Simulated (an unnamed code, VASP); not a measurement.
## Ca4As in VASP and in the unnamed code

```
Ca As
1.0
     5.95839    0.00000    0.00000
     0.00000    5.95839    0.00000
     0.00000    0.00000    5.95839
Ca As
4 1
Direct
  0.26839 0.26839 0.26839
  0.73161 0.73161 0.26839
  0.73161 0.26839 0.73161
  0.26839 0.73161 0.73161
  0.00000 0.00000 0.00000
```

Change from the starting cell: ordered vacancies on the anion sites of cuprite (P-43m, No. 215).

Alike in both runs: functional PBE; k mesh 4 × 4 × 4; occupations gaussian, width 0.1 eV; no spin polarisation.

The unnamed code relaxed the structure, and its values are those at the end. VASP's run is a single point on that final structure, the one shown.

```csv
,VASP,unnamed code
version,VASP 6.6.1,unnamed code
potentials or method,"VASP PAW PBE potentials, release 64 (Ca_sv, As)","scalar-relativistic, plane waves, PAW"
plane-wave cutoff (eV),520,420
valence electrons in the cell,45,55
```

VASP gave:

```
gap on the k mesh at the Fermi level (eV) : none
pressure (GPa)                            : 0.1
rms of the force components (eV/Å)        : 0.026
```

Estimate the unnamed code's values.

gap on the k mesh at the Fermi level (eV): none; pressure (GPa): 0.0; rms of the force components (eV/Å): 0.017.

A gap of «none» marks a metal or a gap that the smearing closes. The functional is the same, so the differences come from potentials, cutoffs and numerics. VASP's potentials hold 45 valence electrons a cell and the unnamed code's 55, so a difference there can come from the potentials and not from the codes.

How long it took:

|  | VASP | unnamed code |
| --- | --- | --- |
| wall time | not given | 29 s |
| run on | 1 core | 1 thread |
| processor | Intel Xeon 8259CL | Arm Neoverse V1 |
| launch command | `mpirun -np 1 vasp_std > vasp.out` | `dft run input.yaml --threads 1 --pin off --max-ram 2048MiB --backend cpu --events-out ev --progress --plain --runs-dir out` |

Each time is that of a single run on a host shared with other jobs, which can slow it. The unnamed code's time covers its whole relaxation, of 4 steps. The unnamed code was a development build. These times show the scale of the cost.
